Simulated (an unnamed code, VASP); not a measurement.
**One calculation of Yb, two programs**

INCAR

```
PREC = Accurate ; ENCUT = 520
EDIFF = 1E-6 ; ISMEAR = 0
SIGMA = 0.15 ; LREAL = F
LASPH = T ; NELM = 80
ALGO = Fast ; ISIF = 2
LWAVE = F ; LCHARG = F
GGA = PE ; NBANDS = 18
```

The input KPOINTS:

```
Automatic mesh
0
Gamma
  16 16 16
```

Contents of POSCAR:

```
Yb
1.0
    0.0000000000      2.7151504903      2.5134148089
    2.7151504903      0.0000000000      2.5134148089
    2.7151504903      2.7151504903      0.0000000000
Yb
1
Direct
    0.0000000000      0.0000000000      0.0000000000
```

Input for the unnamed code:

```yaml
crystal:
  lattice:
    - [0.0, 2.7151504903, 2.5134148089]
    - [2.7151504903, 0.0, 2.5134148089]
    - [2.7151504903, 2.7151504903, 0.0]
  atoms:
    - { symbol: Yb, position: [0.0, 0.0, 0.0] }
basis:
  ecutwfc: 420
kpoints:
  mp_grid: { grid: [16, 16, 16] }
hamiltonian:
  xc: pbe
scf:
  occupations: { method: gaussian, width: 0.15 }
output:
  forces: true
  stress: true
  eigenvalues: true
```

Alike in both runs: task single point; functional PBE; k mesh 16 × 16 × 16; occupations gaussian, width 0.15 eV; no spin polarisation.

|  | VASP | unnamed code |
| --- | --- | --- |
| version | VASP 6.6.1 | unnamed code |
| potentials or method | VASP PAW PBE potentials, release 64 (Yb) | scalar-relativistic, plane waves, PAW |
| plane-wave cutoff (eV) | 520 | 420 |
| valence electrons in the cell | 24 | 24 |

|  | VASP | unnamed code | unnamed code less VASP |
| --- | --- | --- | --- |
| gap on the k mesh at the Fermi level (eV) | none | none | - |
| pressure (GPa) | -0.9 | -0.8 | +0.12 |
| traceless stress, the component that is largest in VASP (GPa) | 0.09 | 0.16 | +0.070 |

A gap of «none» marks a metal or a gap that the smearing closes. The functional is the same, so the differences come from potentials, cutoffs and numerics.

Spin-orbit coupling is off throughout.

Run times:

|  | unnamed code | VASP |
| --- | --- | --- |
| wall time | 6.3 s | not given |
| run on | 2 threads | 1 core |
| processor | Arm Neoverse V1 | Intel Xeon 8259CL |
| launch command | `dft run input.yaml --threads 2 --pin off --max-ram 5120MiB --backend cpu --events-out ev --progress --plain --runs-dir out` | `mpirun -np 1 vasp_std > vasp.out` |

Each run was timed once on a host shared with other jobs, which can slow it. A time includes anything else that the run computed. The unnamed code was a development build. These times show the scale of the cost.
